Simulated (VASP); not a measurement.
ScOF: single point with LDA

ScOF:

```
Sc O F
1.0
     3.62752    0.00000    0.00000
     0.00000    3.62752    0.00000
     0.00000    0.00000    5.17220
Sc O F
2 2 2
Direct
  0.50000 0.00000 0.70585
  0.00000 0.50000 0.29415
  0.00000 0.00000 0.50000
  0.50000 0.50000 0.50000
  0.50000 0.50000 0.00000
  0.00000 0.00000 0.00000
```

| Quantity | Value |
| --- | --- |
| Program | VASP 6.6.1 |
| Task | single point |
| Functional | LDA |
| Potentials or basis | VASP PAW LDA potentials, release 64 (Sc_sv, O, F) |
| Cutoff | 600 eV |
| k mesh | 4 × 4 × 3 |
| Occupations | gaussian, width 0.01 eV |
| Spin | no spin polarisation |
| Dipole correction | no |
| Further INCAR settings | ALGO = Normal; EDIFF = 1e-06; NBANDS = 33 |

```
Pressure               : -11.3 GPa
Largest force          : 0.123 eV/Å
Band gap on the k mesh : 4.24 eV (least direct gap 4.46 eV)
```

Forces on the atoms (eV/Å):
```
Sc   0.000  0.000 -0.123
Sc   0.000  0.000  0.123
O    0.000  0.000  0.000
O    0.000  0.000  0.000
F    0.000  0.000  0.000
F    0.000  0.000  0.000
```

Stress tensor (GPa, compression positive):
```
-11.40   0.00   0.00
  0.00 -11.40   0.00
  0.00   0.00 -11.13
```

Levels at points of the mesh, in eV from the valence-band top:
```tsv
k point	band 21	band 22	band 23	band 24	band 25	band 26	band 27	band 28
(0.00, 0.00, 0.00)	-1.33	-0.61	-0.22	-0.22	4.24	4.55	5.02	5.28
(0.50, 0.00, 0.00)	-1.85	-1.85	-0.66	-0.66	4.54	4.54	5.06	5.06
(0.50, 0.50, 0.00)	-0.60	-0.60	-0.20	-0.20	4.40	4.40	5.20	5.20
```

It took 27 s on 1 thread of Intel Xeon 8481C (shared host), peak memory 0.17 GiB.

Caveat: the k points lie up to 0.43 Å⁻¹ apart. A k mesh can miss the band edges.
